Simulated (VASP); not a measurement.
The system is Na2Ta2AlSi.

```xyz
6
Lattice="4.9034 0.0000 0.0000 0.0000 4.9034 0.0000 0.0000 0.0000 5.0640" Properties=species:S:1:pos:R:3 pbc="T T T"
Na    2.4517    2.4517    0.0000
Na    0.0000    0.0000    2.5320
Ta    0.0000    2.4517    0.0000
Ta    2.4517    0.0000    0.0000
Al    0.0000    0.0000    0.0000
Si    2.4517    2.4517    2.5320
```

The cell was generated, and may not be a known phase.

```yaml
Program: VASP 6.6.1
Task: relaxation of cell and atoms
Functional: PBE
Potentials_or_basis: VASP PAW PBE potentials, release 64 (Na_pv, Ta_pv, Al, Si)
Cutoff: 500 eV
k_mesh: 3 × 3 × 3
Occupations: gaussian, width 0.2 eV
Spin: no spin polarisation
```

At the start: pressure 11.4 GPa; volume 20.29 Å³/atom.

Question: How do energy, volume and symmetry change on relaxing?

Answer: Over 6 steps the energy falls by 120.1 meV/atom and the volume is 23.90 Å³/atom (+17.8 %); space group P4/mmm (No. 123, to 0.1 Å) before and after.

The path:
| step | energy change (eV) | largest force (eV/Å) | pressure (GPa) | volume (Å³) |
| --- | --- | --- | --- | --- |
| 1 | 0.0000 | 0.0000 | 11.44 | 121.76 |
| 2 | -0.6169 | 0.0000 | -2.30 | 148.95 |
| 3 | -0.7050 | 0.0000 | 0.49 | 140.65 |
| 4 | -0.7050 | 0.0000 | 0.33 | 141.04 |
| 5 | -0.7187 | 0.0000 | 0.04 | 142.55 |
| 6 | -0.7205 | 0.0000 | -0.10 | 143.37 |

Final structure:
```
Na Ta Al Si
1.0
     5.21836    0.00000    0.00000
     0.00000    5.21836    0.00000
     0.00000    0.00000    5.26506
Na Ta Al Si
2 2 1 1
Direct
  0.50000 0.50000 0.00000
  0.00000 0.00000 0.50000
  0.00000 0.50000 0.00000
  0.50000 0.00000 0.00000
  0.00000 0.00000 0.00000
  0.50000 0.50000 0.50000
```

Caveat: the k points lie up to 0.40 Å⁻¹ apart in the final cell, too coarse for converged energies and pressures of a metal; the volume moved by over 15 % at a fixed basis, so the end points are rough.

The PBE cell relaxation behind this (6 atoms in its input) took 61 s on one MPI rank of Intel Xeon 8481C. Command: `mpirun -np 1 vasp_std > vasp.out`. The host was shared with other jobs.
